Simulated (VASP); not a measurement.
Set up this calculation in VASP 6.6.1, as the native input.

```yaml
Task: single point
Functional: PBE
Dispersion: D3(BJ)
Potentials_or_basis: VASP PAW PBE potentials, release 64 (Al, Si)
Cutoff: 400 eV
k_mesh: 2 × 2 × 2
Occupations: gaussian, width 0.05 eV
Spin: no spin polarisation
Dipole_correction: no
Further_INCAR_settings: LREAL = Auto; ALGO = Normal; EDIFF = 1e-06; NBANDS = 72
```

The structure of Al32Si (a cell with a defect) lies in POSCAR:

```
Al32Si
1.0
    8.1000000000      0.0000000000      0.0000000000
    0.0000000000      8.1000000000      0.0000000000
    0.0000000000      0.0000000000      8.1000000000
Al Si
32 1
Direct
    0.4989689643     -0.0012544089     -0.0014336304
    0.7500208645      0.2499961314     -0.0510080576
    0.7500411499     -0.0505039043      0.2499649351
    0.0013966886     -0.0011154498     -0.0012828081
    0.2503785389      0.2500205184     -0.0116902124
    0.4989893854      0.5012886284     -0.0014138569
    0.7502704001      0.7500514065     -0.0116951579
    0.2503880555     -0.0115934450      0.2498317555
    0.4501246948      0.2499941584      0.2499476164
    0.7500427647      0.5507256767      0.2499651076
    0.4989250143     -0.0013126018      0.5011868765
    0.7500700046      0.2499959976      0.5502194817
    0.7502845058     -0.0115899388      0.7497854220
    0.0013778250      0.5011526241     -0.0012631976
    0.2501574852      0.7500092112     -0.0034058230
    0.0513567871      0.2499962063      0.2499974143
    0.2503887442      0.5116191352      0.2498326527
    0.4885396460      0.7500499006      0.2498184171
    0.0014860388     -0.0011918856      0.5010828773
    0.2504031069      0.2500222133      0.5115267792
    0.4989451912      0.5013466808      0.5011678509
    0.7503030823      0.7500514308      0.5115182000
    0.2501688409     -0.0032637784      0.7498994237
    0.4885444337      0.2500214506      0.7497798073
    0.7502846550      0.5116176212      0.7497856505
    0.0117532695      0.7500509860      0.2498500364
    0.0014670634      0.5012285599      0.5010636656
    0.2501778505      0.7500091679      0.5031389990
    0.0117565254      0.2500203819      0.7498046690
    0.2501682258      0.5032863811      0.7499003765
    0.4969523846      0.7500089371      0.7498881381
    0.0034902097      0.7500098484      0.7499099259
    0.7509404034      0.2501432588      0.2495001657
```

One way to write it, as run:

INCAR

```
SYSTEM = Al32Si
PREC = Accurate
ENCUT = 400
EDIFF = 1E-6
ISMEAR = 0
SIGMA = 0.05
LREAL = Auto
LASPH = .True.
NELM = 120
ALGO = Normal
ISIF = 2
LWAVE = .False.
LCHARG = .False.
GGA = PE
IVDW = 12
NBANDS = 72
GGA_COMPAT = .False.
```

KPOINTS

```
Automatic mesh
0
Gamma
  2 2 2
  0 0 0
```

Potentials or basis: VASP PAW PBE potentials, release 64 (Al, Si).

Command:

```sh
$ cat potpaw_PBE.64/Al/POTCAR potpaw_PBE.64/Si/POTCAR > POTCAR
$ mpirun -np 1 vasp_std > vasp.out
```

Results of the run:

```yaml
Pressure: 0.1 GPa
Largest_force: 0.027 eV/Å
Band_gap_on_the_k_mesh: zero (band 50 reaches 8.45 eV, above the bottom of band 51 at 7.43 eV)
Dispersion_energy_per_atom: -0.346 eV
```

Caveat: the k points lie up to 0.39 Å⁻¹ apart.

Run time: 5.6 min on 1 thread of Intel(R) Xeon(R) Platinum 8259CL CPU @ 2.50GHz (Skylake/Cascade Lake) (shared host), peak memory 0.43 GiB.
